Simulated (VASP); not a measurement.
BN, 4 atoms in the cell. It takes space group P6_3/mmc (No. 194, hexagonal). The conventional cell has a = 2.551 Å, b = 2.551 Å, c = 6.869 Å, α = 90.00°, β = 90.00°, γ = 120.00°. B (site symmetry -6m2) has 3 N at 1.47 Å within 2.0 Å. Within 2.0 Å of N (site symmetry -6m2) lie 3 B at 1.47 Å.  This cell differs from its parent crystal: in-plane strain +0.02, then relaxed in part.

| Quantity | Value |
| --- | --- |
| Program | VASP 6.6.1 |
| Task | single point |
| Functional | r2SCAN |
| Potentials or basis | VASP PAW PBE potentials, release 64 (B, N) |
| Cutoff | 660 eV |
| k mesh | 10 × 10 × 4 |
| Occupations | gaussian, width 0.01 eV |
| Spin | no spin polarisation |
| Dipole correction | no |
| Further INCAR settings | ALGO = Normal; EDIFF = 1e-06; NBANDS = 16 |

Potentials or basis: VASP PAW PBE potentials, release 64 (B, N).

Run with:

```bash
$ cat potpaw_PBE.64/B/POTCAR potpaw_PBE.64/N/POTCAR > POTCAR
$ cp INCAR.step1 INCAR
$ mpirun -np 1 vasp_std > vasp.out
$ cp INCAR.step2 INCAR
$ mpirun -np 1 vasp_std > vasp.out
```

Hardware: 1 thread of Intel Xeon 8481C, with other jobs on the host.

Task: Estimate the wall time of this run.

Result: Wall time 3.3 min on 1 thread of Intel Xeon 8481C, on a shared host, peak memory 0.19 GiB. Counts: k points 42.
